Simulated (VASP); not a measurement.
Write the native input for VASP 6.6.1 that does the following.

```yaml
Task: single point
Functional: PBE
Potentials_or_basis: VASP PAW PBE potentials, release 64 (Mn_pv, S)
Cutoff: 500 eV
k_mesh: 10 × 10 × 10
Occupations: gaussian, width 0.05 eV
Spin: no spin polarisation
Dipole_correction: no
Further_INCAR_settings: ALGO = Normal; EDIFF = 1e-06; NBANDS = 16
```

The structure of MnS lies in POSCAR:

```
MnS
1.0
    0.0000000000      2.6100753050      2.6100753050
    2.6100753050      0.0000000000      2.6100753050
    2.6100753050      2.6100753050      0.0000000000
Mn S
1 1
Direct
    0.0000000000      0.0000000000      0.0000000000
    0.2500000000      0.2500000000      0.2500000000
```

One way to write it, as run:

INCAR

```
SYSTEM = MnS
  PREC = Accurate
  ENCUT = 500
  EDIFF = 1E-6
  ISMEAR = 0
  SIGMA = 0.05
  LREAL = .FALSE.
  LASPH = .TRUE.
  NELM = 120
  ALGO = Normal
  ISIF = 2
  LWAVE = .FALSE.
  LCHARG = .FALSE.
  GGA = PE
  NBANDS = 16
  GGA_COMPAT = .FALSE.
```

KPOINTS

```
regular mesh
0
G
  10 10 10
  0 0 0
```

Potentials or basis: VASP PAW PBE potentials, release 64 (Mn_pv, S).

The run is started by

```sh
$ cat potpaw_PBE.64/Mn_pv/POTCAR potpaw_PBE.64/S/POTCAR > POTCAR
$ mpirun -np 1 vasp_std > vasp.out
```

Results of the run:

```json
{
 "Pressure": "-13.8 GPa",
 "Band gap on the k mesh": "zero (an odd number of electrons rules out a gap without spin polarisation)"
}
```

Caveat: the cell stands under tension; an odd number of electrons without spin polarisation forces a metal; a magnetic or distorted state may lie lower; the run has no spin polarisation; semilocal functionals often make such compounds metallic where correlation or magnetic order opens a gap, which also shifts bond lengths.

Wall time 41 s on 1 thread of Intel Xeon 8259CL, on a shared host, peak memory 0.17 GiB.
